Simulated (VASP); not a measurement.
Here is a VASP 6.6.1 calculation.

Contents of INCAR:

```
PREC     = Accurate       # precision mode
ENCUT    = 520            # plane-wave cutoff, eV
EDIFF    = 1E-6           # SCF threshold, eV
ISMEAR   = 0              # smearing method
SIGMA    = 0.1            # smearing width, eV
LREAL    = F              # projectors in reciprocal space
LASPH    = T              # aspherical terms in the spheres
NELM     = 80             # most SCF steps
ALGO     = Normal         # electronic algorithm
ISIF     = 2              # what is computed and relaxed
LWAVE    = F              # write WAVECAR
LCHARG   = F              # write CHGCAR
GGA      = PE             # functional
NBANDS   = 13             # bands
```

The input KPOINTS:

```
Automatic mesh
0
Gamma
  4 4 4
```

The input POSCAR:

```
Al3H
1.0
    3.8763050600      0.0000000000      0.0000000000
    0.0000000000      3.8763050600      0.0000000000
    0.0000000000      0.0000000000      3.8763050600
Al H
3 1
Direct
    0.0000000000      0.5000000000      0.5000000000
    0.5000000000      0.0000000000      0.5000000000
    0.5000000000      0.5000000000      0.0000000000
    0.0000000000      0.0000000000      0.0000000000
```

Potentials or basis: VASP PAW PBE potentials, release 64 (Al, H).

Launch:

```bash
$ cat potpaw_PBE.64/Al/POTCAR potpaw_PBE.64/H/POTCAR > POTCAR
$ mpirun -np 1 vasp_std > vasp.out
```

Problem. Predict the band gap on the k mesh.

Solution. Zero (bands 5 and 6 overlap by 4.36 eV).

Problem. Estimate the pressure.

Solution. 1.5 GPa.

Caveat: the k points lie up to 0.41 Å⁻¹ apart, too coarse for converged energies and pressures of a metal.

Cost: a run of the PBE single point behind this (4 atoms in its input) needed 5.6 s of wall time on one MPI rank of AMD EPYC 7R13 (Zen 3). The host was shared with other jobs, which can slow a run.
